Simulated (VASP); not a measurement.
# CdTe (F-43m) in VASP: single point with PBE

Aim: the single point of CdTe with PBE.

All numbers are computed with VASP 6.6.1; they aren't measurements. Logs are shortened: lines on timing, memory, paths and dates and some standing lists are left out, and cuts for length are marked.

## 1. The cell of the first run

Symmetry: F-43m, No. 216, cubic system. Conventional cell: a = 6.617 Å, b = 6.617 Å, c = 6.617 Å, α = 90.00°, β = 90.00°, γ = 90.00°. Cd (site symmetry -43m) has 4 Te at 2.87 Å within 3.8 Å. Within 3.8 Å of Te (site symmetry -43m) lie 4 Cd at 2.87 Å.

## 2. Single point, PBE

Input file POSCAR:

```
CdTe
1.0
    0.0000000000      3.3086866245      3.3086866245
    3.3086866245      0.0000000000      3.3086866245
    3.3086866245      3.3086866245      0.0000000000
Cd Te
1 1
Direct
    0.0000000000      0.0000000000      0.0000000000
    0.2500000000      0.2500000000      0.2500000000
```

Input file INCAR.step1:

```
PREC = Accurate ; ENCUT = 400
EDIFF = 1E-6 ; ISMEAR = 0
SIGMA = 0.02 ; LREAL = False
LASPH = True ; NELM = 120
ALGO = Normal ; ISIF = 2
LWAVE = False ; LCHARG = True
GGA = PE ; NBANDS = 16
GGA_COMPAT = False ; NEDOS = 2001
LORBIT = 11
```

Input file KPOINTS.step1:

```
regular mesh
0
Gamma
  10 10 10
```

Input file INCAR.step2:

```
PREC = Accurate ; ENCUT = 400
EDIFF = 1E-6 ; ISMEAR = -5
SIGMA = 0.02 ; LREAL = False
LASPH = True ; NELM = 120
ALGO = Normal ; ISIF = 2
LWAVE = False ; LCHARG = False
GGA = PE ; LORBIT = 11
NBANDS = 16 ; NEDOS = 1001
ICHARG = 11 ; GGA_COMPAT = False
```

Input file KPOINTS.step2:

```
regular mesh
0
Gamma
  15 15 15
```

Potentials or basis: VASP PAW PBE potentials, release 64 (Cd, Te).

Launch:

```bash
$ cat potpaw_PBE.64/Cd/POTCAR potpaw_PBE.64/Te/POTCAR > POTCAR
$ cp INCAR.step1 INCAR
$ cp KPOINTS.step1 KPOINTS
$ mpirun -np 1 vasp_std > vasp.out
$ cp INCAR.step2 INCAR
$ cp KPOINTS.step2 KPOINTS
$ mpirun -np 1 vasp_std > vasp.out
```

OUTCAR:

```text
PREC = Accurate
   ENCUT = 400
   EDIFF = 1E-6
   ISMEAR = -5
   LREAL = False
   LASPH = True
   NELM = 120
   ISIF = 2
   GGA = PE
   LORBIT = 11
   ICHARG = 11

 ion  position               nearest neighbor table
   1  0.000  0.000  0.000-   2 2.87   2 2.87   2 2.87   2 2.87
   2  0.250  0.250  0.250-   1 2.87   1 2.87   1 2.87   1 2.87

  LATTYP: Found a face centered cubic cell.
 ALAT       =     6.6173732490

  Lattice vectors:

 A1 = (   0.0000000000,   3.3086866245,   3.3086866245)
 A2 = (   3.3086866245,   0.0000000000,   3.3086866245)
 A3 = (   3.3086866245,   3.3086866245,   0.0000000000)

Analysis of symmetry for initial positions (statically):
=====================================================================
 Subroutine PRICEL returns:
 Original cell was already a primitive cell.

 Routine SETGRP: Setting up the symmetry group for a
 face centered cubic supercell.

 Subroutine GETGRP returns: Found 24 space group operations
 (whereof 24 operations were pure point group operations)
 out of a pool of 48 trial point group operations.

The static configuration has the point symmetry T_d .

Analysis of symmetry for dynamics (positions and initial velocities):
=====================================================================
 Subroutine PRICEL returns:
 Original cell was already a primitive cell.

 Routine SETGRP: Setting up the symmetry group for a
 face centered cubic supercell.

 Subroutine GETGRP returns: Found 24 space group operations
 (whereof 24 operations were pure point group operations)
 out of a pool of 48 trial point group operations.

The dynamic configuration has the point symmetry T_d .

 Subroutine INISYM returns: Found 24 space group operations
 (whereof 24 operations are pure point group operations),
 and found     1 'primitive' translations

----------------------------------------------------------------------------------------

                                     Primitive cell

  volume of cell :      72.4431

  direct lattice vectors                    reciprocal lattice vectors
     0.000000000  3.308686624  3.308686624    -0.151117364  0.151117364  0.151117364
     3.308686624  0.000000000  3.308686624     0.151117364 -0.151117364  0.151117364
     3.308686624  3.308686624  0.000000000     0.151117364  0.151117364 -0.151117364

  length of vectors
     4.679189498  4.679189498  4.679189498     0.261742952  0.261742952  0.261742952

  position of ions in fractional coordinates (direct lattice)
     0.000000000  0.000000000  0.000000000
     0.250000000  0.250000000  0.250000000

  ion indices of the primitive-cell ions
   primitive index   ion index
                 1           1
                 2           2

----------------------------------------------------------------------------------------

 KPOINTS: regular mesh

Automatic generation of k-mesh.
 Grid dimensions read from file:
 generate k-points for:   15   15   15

 Generating k-lattice:

  Cartesian coordinates                     Fractional coordinates (reciprocal lattice)
    -0.010074491  0.010074491  0.010074491     0.066666667  0.000000000  0.000000000
     0.010074491 -0.010074491  0.010074491     0.000000000  0.066666667  0.000000000
     0.010074491  0.010074491 -0.010074491     0.000000000  0.000000000  0.066666667

  Length of vectors
     0.017449530  0.017449530  0.017449530

  Shift w.r.t. Gamma in fractional coordinates (k-lattice)
     0.000000000  0.000000000  0.000000000

 TETIRR: Found    484 inequivalent tetrahedra from    20250

 Subroutine IBZKPT returns following result:
 ===========================================

 Found    120 irreducible k-points:

 Following reciprocal coordinates:
            Coordinates               Weight
  0.000000  0.000000  0.000000      1.000000
  0.066667  0.000000  0.000000      8.000000
  0.133333  0.000000  0.000000      8.000000
  0.200000  0.000000  0.000000      8.000000
  0.266667  0.000000  0.000000      8.000000
  0.333333  0.000000  0.000000      8.000000
[... 16 lines left out ...]
  0.133333  0.133333  0.000000      6.000000
  0.200000  0.133333  0.000000     24.000000
 [... further k-points ...]
   k-points           NKPTS =    120   k-points in BZ     NKDIM =    120   number of bands    NBANDS=     16
   number of dos      NEDOS =   1001   number of ions     NIONS =      2
   total plane-waves  NPLWV =  32768
   dimension x,y,z NGX =    32 NGY =   32 NGZ =   32
   dimension x,y,z NGXF=    64 NGYF=   64 NGZF=   64
   ions per type =               1   1
   NGX,Y,Z   is equivalent  to a cutoff of  11.37, 11.37, 11.37 a.u.
   NGXF,Y,Z  is equivalent  to a cutoff of  22.74, 22.74, 22.74 a.u.
 SYSTEM =  unknown system
   PREC   = accura    normal or accurate (medium, high low for compatibility)
   ISTART =      0    job   : 0-new  1-cont  2-samecut
   ICHARG =     11    charge: 1-file 2-atom 10-const
   ISPIN  =      1    spin polarized calculation?
   LNONCOLLINEAR =      F non collinear calculations
   LSORBIT =      F    spin-orbit coupling
   LASPH  =      T    aspherical Exc in radial PAW
   ENCUT  =  400.0 eV  29.40 Ry    5.42 a.u.   7.63  7.63  7.63*2*pi/ulx,y,z
   NELM   =    120;   NELMIN=  2; NELMDL=  0     # of ELM steps
   EDIFF  = 0.1E-05   stopping-criterion for ELM
   LREAL  =      F    real-space projection
[... 7 lines left out ...]
   TEBEG  =    0.0;   TEEND  =   0.0 temperature during run
   PSTRESS=    0.0 pullay stress
   NELECT =      18.0000    total number of electrons
   NUPDOWN=      -1.0000    fix difference up-down
   EMIN   =  10.00;   EMAX   =-10.00  energy-range for DOS
   EFERMI =   0.00;   METHOD = LEGACY
   ISMEAR =    -5;   SIGMA  =   0.02  broadening in eV -4-tet -1-fermi 0-gaus
   EFERMI_NEDOS =   21; number of points for ismear=-14 and -15
   IALGO  =     38    algorithm
   IMIX   =      4    mixing-type and parameters
     AMIX     =   0.40;   BMIX     =  1.00
     AMIX_MAG =   1.60;   BMIX_MAG =  1.00
  volume/ion in A,a.u.               =      36.22       244.44
  Fermi-wavevector in a.u.,A,eV,Ry     =   1.029201  1.944907 14.412024  1.059254
  Thomas-Fermi vector in A             =   2.163236
   LORBIT       =     11    0 simple, 1 ext, 2 COOP (PROOUT), +10 PAW based schemes
   GGA     = PE    functional components
   LHFCALC =     F    Hartree Fock is set to
   AEXX    =    0.0000 exact exchange contribution
   IVDW    =     0    specifies the selected vdW correction
   LEPSILON=     F    determine dielectric tensor
   LRPA    =     F    only Hartree local field effects (RPA)
 non-spin polarized calculation
 Fermi weights with tetrahedron method with Bloechl corrections
  energy-cutoff  :      400.00
  volume of cell :       72.44
 maximum number of plane-waves:      1363

 number of electron      17.9999995 magnetization

 Free energy of the ion-electron system (eV)
  ---------------------------------------------------
  ext. energy  EPLUGINS =         0.00000000
  ---------------------------------------------------
  free energy    TOTEN  =        -4.81102494 eV

  energy without entropy =       -4.81102494  energy(sigma->0) =       -4.81102494

 E-fermi :   1.8002     XC(G=0):  -8.3110

 val. band max:        1.8000388162   @ k =   0.0000   0.0000   0.0000
 cond. band min:       2.3830136413   @ k =   0.0000   0.0000   0.0000
 fundamental gap:      0.5829748250
 Fermi energy:         1.8001907327

 k-point     1 :       0.0000    0.0000    0.0000
  band No.  band energies     occupation
      1      -9.0361      2.00000
      2      -6.2885      2.00000
      3      -6.2885      2.00000
      4      -6.2885      2.00000
      5      -6.0691      2.00000
      6      -6.0691      2.00000
[... 8 lines left out ...]
     15      11.0481      0.00000
     16      11.0481      0.00000

 k-point     2 :       0.0667    0.0000    0.0000
  band No.  band energies     occupation
      1      -9.0213      2.00000
      2      -6.2854      2.00000
      3      -6.2854      2.00000
      4      -6.2763      2.00000
      5      -6.0690      2.00000
      6      -6.0690      2.00000
[... 8 lines left out ...]
     15      10.7440      0.00000
     16      10.7440      0.00000

 k-point     3 :       0.1333    0.0000    0.0000
  band No.  band energies     occupation
      1      -8.9793      2.00000
      2      -6.2776      2.00000
      3      -6.2776      2.00000
      4      -6.2396      2.00000
      5      -6.0695      2.00000
      6      -6.0695      2.00000
[... 8 lines left out ...]
     15      10.3667      0.00000
     16      10.3667      0.00000

 k-point     4 :       0.2000    0.0000    0.0000
  band No.  band energies     occupation
      1      -8.9174      2.00000
      2      -6.2669      2.00000
      3      -6.2669      2.00000
      4      -6.1755      2.00000
      5      -6.0697      2.00000
      6      -6.0697      2.00000
[... 8 lines left out ...]
     15      10.1761      0.00000
     16      10.2072      0.00000

 k-point     5 :       0.2667    0.0000    0.0000
  band No.  band energies     occupation
      1      -8.8465      2.00000
      2      -6.2556      2.00000
      3      -6.2556      2.00000
      4      -6.0827      2.00000
      5      -6.0688      2.00000
      6      -6.0688      2.00000
[... 8 lines left out ...]
     15      10.2520      0.00000
     16      10.2520      0.00000

 k-point     6 :       0.3333    0.0000    0.0000
  band No.  band energies     occupation
      1      -8.7792      2.00000
      2      -6.2457      2.00000
      3      -6.2457      2.00000
      4      -6.0665      2.00000
      5      -6.0665      2.00000
      6      -5.9678      2.00000
[... 8 lines left out ...]
     15      10.6092      0.00000
     16      10.6092      0.00000

 k-point     7 :       0.4000    0.0000    0.0000
  band No.  band energies     occupation
      1      -8.7273      2.00000
      2      -6.2390      2.00000
      3      -6.2390      2.00000
      4      -6.0636      2.00000
      5      -6.0636      2.00000
      6      -5.8533      2.00000
[... 8 lines left out ...]
     15      11.1851      0.00000
     16      11.1851      0.00000

 k-point     8 :       0.4667    0.0000    0.0000
  band No.  band energies     occupation
      1      -8.6993      2.00000
      2      -6.2355      2.00000
      3      -6.2355      2.00000
      4      -6.0617      2.00000
      5      -6.0617      2.00000
      6      -5.7778      2.00000
[... 8 lines left out ...]
     15      11.8133      0.00000
     16      11.8133      0.00000

 k-point     9 :       0.0667    0.0667    0.0000
  band No.  band energies     occupation
      1      -9.0164      2.00000
      2      -6.2827      2.00000
      3      -6.2827      2.00000
      4      -6.2757      2.00000
      5      -6.0705      2.00000
      6      -6.0678      2.00000
[... 8 lines left out ...]
     15      10.3395      0.00000
     16      11.0867      0.00000
[... 172 lines left out ...]
 k-point    19 :      -0.2667    0.0667    0.0000
  band No.  band energies     occupation
      1      -8.8144      2.00000
      2      -6.2518      2.00000
      3      -6.2460      2.00000
      4      -6.0723      2.00000
      5      -6.0715      2.00000
      6      -6.0298      2.00000
[... 8 lines left out ...]
     15      10.1461      0.00000
     16      10.9184      0.00000

 k-point    20 :      -0.2000    0.0667    0.0000
  band No.  band energies     occupation
      1      -8.8839      2.00000
      2      -6.2634      2.00000
      3      -6.2564      2.00000
      4      -6.1403      2.00000
      5      -6.0732      2.00000
      6      -6.0642      2.00000
[... 8 lines left out ...]
     15      10.1777      0.00000
     16      10.7528      0.00000

 k-point    21 :      -0.1333    0.0667    0.0000
  band No.  band energies     occupation
      1      -8.9488      2.00000
      2      -6.2745      2.00000
      3      -6.2677      2.00000
      4      -6.2129      2.00000
      5      -6.0725      2.00000
      6      -6.0668      2.00000
[... 8 lines left out ...]
     15      10.1949      0.00000
     16      10.5227      0.00000

 k-point    22 :      -0.0667    0.0667    0.0000
  band No.  band energies     occupation
      1      -8.9974      2.00000
      2      -6.2823      2.00000
      3      -6.2780      2.00000
      4      -6.2576      2.00000
      5      -6.0708      2.00000
      6      -6.0679      2.00000
[... 8 lines left out ...]
     15      10.2715      0.00000
     16      10.6341      0.00000

 k-point    23 :       0.1333    0.1333    0.0000
  band No.  band energies     occupation
      1      -8.9605      2.00000
      2      -6.2675      2.00000
      3      -6.2675      2.00000
      4      -6.2374      2.00000
      5      -6.0745      2.00000
      6      -6.0645      2.00000
[... 8 lines left out ...]
     15      10.3473      0.00000
     16      11.2015      0.00000

 k-point    24 :       0.2000    0.1333    0.0000
  band No.  band energies     occupation
      1      -8.9144      2.00000
      2      -6.2591      2.00000
      3      -6.2563      2.00000
      4      -6.1961      2.00000
      5      -6.0747      2.00000
      6      -6.0627      2.00000
[... 8 lines left out ...]
     15      10.8662      0.00000
     16      11.1185      0.00000

 [... further k-points ...]

------------------------ aborting loop because EDIFF is reached ----------------------------------------

  FORCE on cell =-STRESS in cart. coord.  units (eV):
  Direction    XX          YY          ZZ          XY          YZ          ZX
  --------------------------------------------------------------------------------------
  -------------------------------------------------------------------------------------
  Total       -0.0775867     -0.0775867     -0.0775867      0.0000000      0.0000000      0.0000000
  in kB       -1.7159362     -1.7159362     -1.7159362      0.0000000      0.0000000      0.0000000
  external PRESSURE =      -1.7159362 kB  Pullay stress =       0.0000000 kB

 VOLUME and BASIS-vectors are now :
 -----------------------------------------------------------------------------
  energy-cutoff  :      400.00
  volume of cell :       72.44
      direct lattice vectors                 reciprocal lattice vectors
     0.000000000  3.308686624  3.308686624    -0.151117364  0.151117364  0.151117364
     3.308686624  0.000000000  3.308686624     0.151117364 -0.151117364  0.151117364
     3.308686624  3.308686624  0.000000000     0.151117364  0.151117364 -0.151117364

 POSITION                                       TOTAL-FORCE (eV/Angst)
 -----------------------------------------------------------------------------------
      0.00000      0.00000      0.00000        -0.000000     -0.000000      0.000000
      1.65434      1.65434      1.65434         0.000000      0.000000     -0.000000
 -----------------------------------------------------------------------------------
    total drift:                                0.000000      0.000000     -0.000000

  FREE ENERGIE OF THE ION-ELECTRON SYSTEM (eV)
  ---------------------------------------------------
  free  energy   TOTEN  =        -4.8110249411 eV

  energy  without entropy=       -4.8110249411  energy(sigma->0) =       -4.81102494

 total charge

# of ion       s       p       d       tot
------------------------------------------
    1        0.463   0.284   9.529  10.275
    2        1.354   2.032   0.018   3.403
--------------------------------------------------
tot          1.816   2.315   9.547  13.678
```

Run time: 44 s. Hardware: 1 thread of Intel Xeon 8481C, shared host; peak memory 0.24 GiB.

Results:

```
Valence electrons inside the program's atomic spheres : Cd 10.28; Te 3.40
```

Levels at points of the mesh, in eV from the valence-band top:
```tsv
k point	band 5	band 6	band 7	band 8	band 9	band 10	band 11	band 12	band 13	band 14
(0.00, 0.00, 0.00)	-7.87	-7.87	0.00	0.00	0.00	0.58	4.64	4.64	4.64	7.38
```

Caveat: spin-orbit coupling is left out, which moves the levels of the heavy elements.
